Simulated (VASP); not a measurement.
# GaSiGeP in VASP: single point with PBE+D3(BJ)

Aim: the single point of GaSiGeP with PBE+D3(BJ).

Everything below comes from runs of VASP 6.6.1. Logs are shortened: lines on timing, memory, paths and dates and some standing lists are left out, and cuts for length are marked.

## 1. The cell of the first run

The cell holds a slab with vacuum, 4 atoms: a = 3.901 Å, b = 3.901 Å, c = 18.485 Å, α = 90.00°, β = 90.00°, γ = 120.00°.

## 2. Single point, PBE+D3(BJ) (layers slid over each other, then relaxed in part)

Input file INCAR:

```
SYSTEM = GaSiGeP
  PREC = Accurate
  ENCUT = 410
  EDIFF = 1E-6
  ISMEAR = 0
  SIGMA = 0.1
  LREAL = .False.
  LASPH = .True.
  NELM = 120
  ALGO = Normal
  ISIF = 2
  LWAVE = .False.
  LCHARG = .True.
  LDIPOL = .True.
  IDIPOL = 3
  DIPOL = 0.5 0.5 0.356
  GGA = PE
  IVDW = 12
  LELF = .True.
  LVHAR = .True.
  LVACPOTAV = .True.
  NBANDS = 26
  GGA_COMPAT = .False.
  NELMDL = -8
```

Input file KPOINTS:

```
Automatic mesh
0
Gamma
  9 9 1
  0 0 0
```

Input file POSCAR:

```
GaSiGeP
1.0
    3.9009297859      0.0000000000      0.0000000000
   -1.9504648929      3.3783042930      0.0000000000
    0.0000000000      0.0000000000     18.4848148707
Ga P Si Ge
1 1 1 1
Direct
    0.3333333333      0.6666666667      0.2685971188
    0.6666666667      0.3333333333      0.2434430656
    0.5000000000      1.3333333333      0.4724779649
    0.8333333333      1.0000000000      0.4380850909
```

Potentials or basis: VASP PAW PBE potentials, release 64 (Ga_d, P, Si, Ge_d).

Command:

```sh
$ cat potpaw_PBE.64/Ga_d/POTCAR potpaw_PBE.64/P/POTCAR potpaw_PBE.64/Si/POTCAR potpaw_PBE.64/Ge_d/POTCAR > POTCAR
$ mpirun -np 1 vasp_std > vasp.out
```

OUTCAR:

```text
SYSTEM = GaSiGeP
   PREC = Accurate
   ENCUT = 410
   EDIFF = 1E-6
   ISMEAR = 0
   LREAL = .False.
   LASPH = .True.
   NELM = 120
   ISIF = 2
   GGA = PE
   IVDW = 12
   NELMDL = -8
 IVDW          = 12

 ion  position               nearest neighbor table
   1  0.333  0.667  0.269-   2 2.30   2 2.30   2 2.30
   2  0.667  0.333  0.243-   1 2.30   1 2.30   1 2.30
   3  0.500  0.333  0.472-   4 2.34   4 2.34   4 2.34
   4  0.833  0.000  0.438-   3 2.34   3 2.34   3 2.34

  LATTYP: Found a hexagonal cell.
 ALAT       =     3.9009297859
 C/A-ratio  =     4.7385664150

  Lattice vectors:

 A1 = (   3.9009297859,   0.0000000000,   0.0000000000)
 A2 = (  -1.9504648929,   3.3783042930,   0.0000000000)
 A3 = (   0.0000000000,   0.0000000000,  18.4848148707)

Analysis of symmetry for initial positions (statically):
=====================================================================
 Subroutine PRICEL returns:
 Original cell was already a primitive cell.

 Routine SETGRP: Setting up the symmetry group for a
 hexagonal supercell.

 Subroutine GETGRP returns: Found  1 space group operations
 (whereof  1 operations were pure point group operations)
 out of a pool of 24 trial point group operations.

The static configuration has the point symmetry C_1 .

Analysis of symmetry for dynamics (positions and initial velocities):
=====================================================================
 Subroutine PRICEL returns:
 Original cell was already a primitive cell.

 Routine SETGRP: Setting up the symmetry group for a
 hexagonal supercell.

 Subroutine GETGRP returns: Found  1 space group operations
 (whereof  1 operations were pure point group operations)
 out of a pool of 24 trial point group operations.

The dynamic configuration has the point symmetry C_1 .

 Subroutine INISYM returns: Found  1 space group operations
 (whereof  1 operations are pure point group operations),
 and found     1 'primitive' translations

----------------------------------------------------------------------------------------

                                     Primitive cell

  volume of cell :     243.6026

  direct lattice vectors                    reciprocal lattice vectors
     3.900929786  0.000000000  0.000000000     0.256349141  0.148003246  0.000000000
    -1.950464893  3.378304293  0.000000000     0.000000000  0.296006491  0.000000000
     0.000000000  0.000000000 18.484814871     0.000000000  0.000000000  0.054098459

  length of vectors
     3.900929786  3.900929786 18.484814871     0.296006491  0.296006491  0.054098459

  position of ions in fractional coordinates (direct lattice)
     0.333333333  0.666666667  0.268597119
[... 91 lines left out ...]
   TEBEG  =    0.0;   TEEND  =   0.0 temperature during run
   PSTRESS=    0.0 pullay stress
   NELECT =      36.0000    total number of electrons
   NUPDOWN=      -1.0000    fix difference up-down
   EMIN   =  10.00;   EMAX   =-10.00  energy-range for DOS
   EFERMI =   0.00;   METHOD = LEGACY
   ISMEAR =     0;   SIGMA  =   0.10  broadening in eV -4-tet -1-fermi 0-gaus
   EFERMI_NEDOS =   21; number of points for ismear=-14 and -15
   IALGO  =     38    algorithm
   IMIX   =      4    mixing-type and parameters
     AMIX     =   0.40;   BMIX     =  1.00
     AMIX_MAG =   1.60;   BMIX_MAG =  1.00
  volume/ion in A,a.u.               =      60.90       410.98
  Fermi-wavevector in a.u.,A,eV,Ry     =   0.865529  1.635613 10.192676  0.749141
  Thomas-Fermi vector in A             =   1.983786
   LORBIT       =      0    0 simple, 1 ext, 2 COOP (PROOUT), +10 PAW based schemes
   GGA     = PE    functional components
   LHFCALC =     F    Hartree Fock is set to
   AEXX    =    0.0000 exact exchange contribution
   IVDW    =    12    specifies the selected vdW correction
   LEPSILON=     F    determine dielectric tensor
   LRPA    =     F    only Hartree local field effects (RPA)
 non-spin polarized calculation
 Gauss-broadening in eV      SIGMA  =   0.10
  energy-cutoff  :      410.00
  volume of cell :      243.60
 maximum number of plane-waves:      4639
 NGX is ok and might be reduce to    28
   NGX = 13   NGY = 13   NGZ = 61

 dipolmoment           0.000000      0.000000      0.000015 electrons x Angstroem

 number of electron      35.9999996 magnetization

 dipolmoment           0.000000      0.000000     -0.046077 electrons x Angstroem

 Free energy of the ion-electron system (eV)
  ---------------------------------------------------
  ext. energy  EPLUGINS =         0.00000000
  ---------------------------------------------------
  free energy    TOTEN  =       -17.00171612 eV

  energy without entropy =      -17.00162245  energy(sigma->0) =      -17.00166928

 E-fermi :  -1.5238     XC(G=0):  -4.2067

 val. band max:       -1.7175961414   @ k =   0.3333   0.2222   0.0000
 cond. band min:      -1.3383577854   @ k =   0.3333   0.3333   0.0000
 fundamental gap:      0.3792383560
 Fermi energy:        -1.5238218558

 k-point     1 :       0.0000    0.0000    0.0000
  band No.  band energies     occupation
      1     -25.8436      2.00000
      2     -25.8156      2.00000
      3     -25.8136      2.00000
      4     -25.7694      2.00000
      5     -25.7677      2.00000
      6     -16.5481      2.00000
[... 685 lines left out ...]
     25       5.1081      0.00000
     26       5.3109      0.00000

 [... further k-points ...]

------------------------ aborting loop because EDIFF is reached ----------------------------------------

 Edisp (eV)   -0.87752

 E8    (eV) :    -0.3914

  FORCE on cell =-STRESS in cart. coord.  units (eV):
  Direction    XX          YY          ZZ          XY          YZ          ZX
  --------------------------------------------------------------------------------------
  -------------------------------------------------------------------------------------
  Total      -0.66480    -0.65623    -0.12254    -0.24260    -0.17383    -0.38354
  in kB      -4.37243    -4.31601    -0.80598    -1.59559    -1.14327    -2.52252
  external pressure =       -3.16 kB  Pullay stress =        0.00 kB

 VOLUME and BASIS-vectors are now :
 -----------------------------------------------------------------------------
  energy-cutoff  :      410.00
  volume of cell :      243.60
      direct lattice vectors                 reciprocal lattice vectors
     3.900929786  0.000000000  0.000000000     0.256349141  0.148003246  0.000000000
    -1.950464893  3.378304293  0.000000000     0.000000000  0.296006491  0.000000000
     0.000000000  0.000000000 18.484814871     0.000000000  0.000000000  0.054098459

 POSITION                                       TOTAL-FORCE (eV/Angst)
 -----------------------------------------------------------------------------------
     -0.00000      2.25220      4.96497         0.051444     -0.001425      0.003766
      1.95046      1.12610      4.50000         0.050132      0.053857     -0.003915
      1.30031      1.12610      8.73367        -0.065164      0.024522     -0.009144
      3.25077      0.00000      8.09792        -0.036411     -0.076954      0.009294
 -----------------------------------------------------------------------------------
    total drift:                                0.000348      0.000059     -0.000733

  FREE ENERGIE OF THE ION-ELECTRON SYSTEM (eV)
  ---------------------------------------------------
  free  energy   TOTEN  =       -17.8792397864 eV

  energy  without entropy=      -17.8791461158  energy(sigma->0) =      -17.87919295

 vacuum level on the upper side and lower side of the slab         3.112         3.744
```

OSZICAR:

```text
N       E                     dE             d eps       ncg     rms          rms(c)
DAV:   1     0.224290363721E+03    0.22429E+03   -0.15348E+04  2440   0.139E+03
DAV:   2     0.135717608514E+02   -0.21072E+03   -0.20382E+03  2492   0.352E+02
DAV:   3    -0.161736160891E+02   -0.29745E+02   -0.29531E+02  2808   0.122E+02
[... 16 lines left out ...]
DAV:  20    -0.170016358651E+02   -0.54586E-04   -0.26425E-06  2148   0.820E-03    0.203E-03
DAV:  21    -0.170016919344E+02   -0.56069E-04   -0.23715E-06  2038   0.431E-03    0.129E-03
DAV:  22    -0.170017043172E+02   -0.12383E-04   -0.44276E-07  1948   0.328E-03    0.594E-04
DAV:  23    -0.170017153851E+02   -0.11068E-04   -0.76479E-07  1750   0.204E-03    0.312E-04
DAV:  24    -0.170017161193E+02   -0.73419E-06   -0.21633E-08  1942   0.835E-04
   1 F= -.17879240E+02 E0= -.17879193E+02  d E =-.936706E-04
```

stdout:

```text
POSCAR found type information on POSCAR GaP SiGe
 POSCAR found :  4 types and       4 ions
 scaLAPACK will be used
 LDA part: xc-table for (Slater+PW92), standard interpolation
 POSCAR, INCAR and KPOINTS ok, starting setup
 FFT: planning ... GRIDC
 FFT: planning ... GRID_SOFT
 FFT: planning ... GRID
 WAVECAR not read
 entering main loop
 -----------------------------------------------------------------------------
|                                                                             |
|           W    W    AA    RRRRR   N    N  II  N    N   GGGG   !!!           |
|           W    W   A  A   R    R  NN   N  II  NN   N  G    G  !!!           |
|           W    W  A    A  R    R  N N  N  II  N N  N  G       !!!           |
|           W WW W  AAAAAA  RRRRR   N  N N  II  N  N N  G  GGG   !            |
|           WW  WW  A    A  R   R   N   NN  II  N   NN  G    G                |
|           W    W  A    A  R    R  N    N  II  N    N   GGGG   !!!           |
|                                                                             |
|     Did not find any points to average over, which means that no vacuum     |
|     field-free region was found. Please increase the size of  your cell     |
|     in the dimension of the dipole correction to obtain accurate            |
|     workfunction values.                                                    |
|                                                                             |
 -----------------------------------------------------------------------------
```

Wall time 6.2 min (1 thread of Intel Xeon (Emerald Rapids), shared host); peak memory 0.45 GiB.

What came out:

| Property | Result |
| --- | --- |
| Free energy | -17.8792 eV |
| Largest force | 0.086 eV/Å |
| Band gap on the k mesh | 0.38 eV (least direct gap 0.40 eV) |
| Dispersion energy per atom | -0.219 eV |

Forces in eV/Å, atoms in the order of the input:
```
Ga   0.051 -0.001  0.004
P    0.050  0.054 -0.004
Si  -0.065  0.025 -0.009
Ge  -0.036 -0.077  0.009
```

Levels at points of the mesh, in eV from the valence-band top:
```tsv
k point	band 15	band 16	band 17	band 18	band 19	band 20	band 21	band 22
(0.00, 0.00, 0.00)	-0.75	-0.74	-0.48	-0.46	1.34	1.70	2.76	3.74
```

Caveat: the cell differs from its parent crystal (layers slid over each other, then relaxed in part); semilocal functionals underestimate gaps, and a narrow one can read as zero.
